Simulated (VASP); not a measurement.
Set up this calculation in VASP 6.6.1, as the native input.

- Task: single point
- Functional: LDA
- Potentials or basis: VASP PAW LDA potentials, release 64 (S, Zr_sv)
- Cutoff: 520 eV
- k mesh: 6 × 6 × 1
- Occupations: gaussian, width 0.04 eV
- Spin: no spin polarisation
- Dipole correction: yes
- Further INCAR settings: ALGO = Normal; EDIFF = 1e-06; NBANDS = 46

The structure of ZrS2 (l.b) lies in POSCAR:

```
ZrS2
1.0
    6.2489552681      0.0000000000      0.0000000000
   -3.1244776341      5.4117540093      0.0000000000
    0.0000000000      0.0000000000     24.0400000000
S Zr
6 3
Direct
    0.6666670000      0.6666670000      0.5712546044
    0.3340899282      0.9980334252      0.5712464861
    1.0027448107      0.3341273005      0.5712460727
    0.3348541374      0.3319687472      0.6911863777
    0.9998084360      0.6659089867      0.6911855376
    0.6687983509      1.0009667338      0.6911870424
    0.3344920765      0.6662827645      0.6320508348
    0.0011544955     -0.0003800973      0.6311286359
    0.6678165834      0.3329406599      0.6306653555
```

One way to write it, as run:

INCAR

```
PREC = Accurate ; ENCUT = 520
EDIFF = 1E-6 ; ISMEAR = 0
SIGMA = 0.04 ; LREAL = False
LASPH = True ; NELM = 100
ALGO = Normal ; ISIF = 2
LWAVE = False ; LCHARG = True
LDIPOL = True ; IDIPOL = 3
DIPOL = 0.5 0.5 0.631 ; GGA = CA
LELF = True ; LVHAR = True
LVACPOTAV = True ; NBANDS = 46
```

KPOINTS

```
regular mesh
0
Gamma
  6 6 1
```

Potentials or basis: VASP PAW LDA potentials, release 64 (S, Zr_sv).

The run is started by

```bash
$ cat potpaw_LDA.64/S/POTCAR potpaw_LDA.64/Zr_sv/POTCAR > POTCAR
$ mpirun -np 1 vasp_std > vasp.out
```

It gave:

```yaml
Largest_force: 0.034 eV/Å
Band_gap_on_the_k_mesh: 0.96 eV
Ionisation_potential_of_the_upper_face: 6.49 eV
```

Run time: 18 min on 1 thread of Intel(R) Xeon(R) Platinum 8488C (Sapphire Rapids), with other jobs on the host, peak memory 0.9 GiB.
